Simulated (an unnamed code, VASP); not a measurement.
Ti3H: VASP beside the unnamed code

Contents of INCAR:

```
SYSTEM = Ti3H
  ALGO = Normal
  DIPOL = 0.5 0.5 0.325
  EDIFF = 1E-6
  ENCUT = 520
  GGA = PE
  IDIPOL = 3
  ISIF = 2
  ISMEAR = 0
  LASPH = .True.
  LCHARG = .False.
  LDIPOL = .True.
  LREAL = .False.
  LWAVE = .False.
  NBANDS = 47
  NELM = 80
  PREC = Accurate
  SIGMA = 0.1
```

File KPOINTS:

```
k-points
0
Gamma
  6 6 1
  0 0 0
```

Contents of POSCAR:

```
Ti3H
1.0
    4.6039800811      0.0000000000      0.0000000000
   -2.3019900405      3.9871637087      0.0000000000
    0.0000000000      0.0000000000     22.4969948581
Ti H
6 2
Direct
    0.6666666667      0.3333333333      0.1778015253
    0.3333333333      0.6666666667      0.2195752601
    0.0000000000      0.0000000000      0.2613489950
    0.6666666667      0.3333333333      0.2980583739
    0.3333333333      0.6666666667      0.3304600279
    0.0000000000      0.0000000000      0.3776946615
    0.2863074238      0.7136925762      0.4688179432
    0.3803592429      0.6196407571      0.4688179432
```

Input for the unnamed code:

```yaml
crystal:
  lattice:
    - [4.6039800811, 0.0, 0.0]
    - [-2.3019900405, 3.9871637087, 0.0]
    - [0.0, 0.0, 22.4969948581]
  atoms:
    - { symbol: Ti, position: [0.6666666667, 0.3333333333, 0.1778015253] }
    - { symbol: Ti, position: [0.3333333333, 0.6666666667, 0.2195752601] }
    - { symbol: Ti, position: [0.0, 0.0, 0.261348995] }
    - { symbol: Ti, position: [0.6666666667, 0.3333333333, 0.2980583739] }
    - { symbol: Ti, position: [0.3333333333, 0.6666666667, 0.3304600279] }
    - { symbol: Ti, position: [0.0, 0.0, 0.3776946615] }
    - { symbol: H, position: [0.2863074238, 0.7136925762, 0.4688179432] }
    - { symbol: H, position: [0.3803592429, 0.6196407571, 0.4688179432] }
basis:
  ecutwfc: 420
kpoints:
  mp_grid: { grid: [6, 6, 1] }
hamiltonian:
  xc: pbe
scf:
  occupations: { method: gaussian, width: 0.1 }
output:
  forces: true
  eigenvalues: true
efield:
  axis: 3
  dipole_correction: true
  ramp_width: 0.04
```

Alike in both runs: task single point; functional PBE; k mesh 6 × 6 × 1; occupations gaussian, width 0.1 eV; no spin polarisation.

|  | VASP | unnamed code |
| --- | --- | --- |
| version | VASP 6.6.1 | unnamed code |
| potentials or method | VASP PAW PBE potentials, release 64 (Ti_sv, H) | scalar-relativistic, plane waves, PAW |
| plane-wave cutoff (eV) | 520 | 420 |
| valence electrons in the cell | 74 | 74 |

|  | VASP | unnamed code | unnamed code less VASP |
| --- | --- | --- | --- |
| gap on the k mesh at the Fermi level (eV) | none | none | - |
| rms of the force components (eV/Å) | 0.187 | 0.187 | +0.0003 |

Atom by atom the forces differ by 0.006 eV/Å (rms over components). A gap of «none» marks a metal or a gap that the smearing closes. With one functional, cell and mesh, what is left measures potentials, basis and numerics.

Cost of the runs:

|  | VASP | unnamed code |
| --- | --- | --- |
| wall time | not given | 27 s |
| run on | 1 core | 1 thread |
| processor | Intel Xeon 6975P-C (Granite Rapids) | Arm Neoverse V1 |
| launch command | `mpirun -np 1 vasp_std > vasp.out` | `dft run input.yaml --threads 1 --pin off --max-ram 3072MiB --backend cpu --events-out ev --progress --plain --runs-dir out` |

Each time is that of a single run on a host shared with other jobs, which can slow it. A time includes anything else that the run computed. The unnamed code was a development build. These times show the scale of the cost.
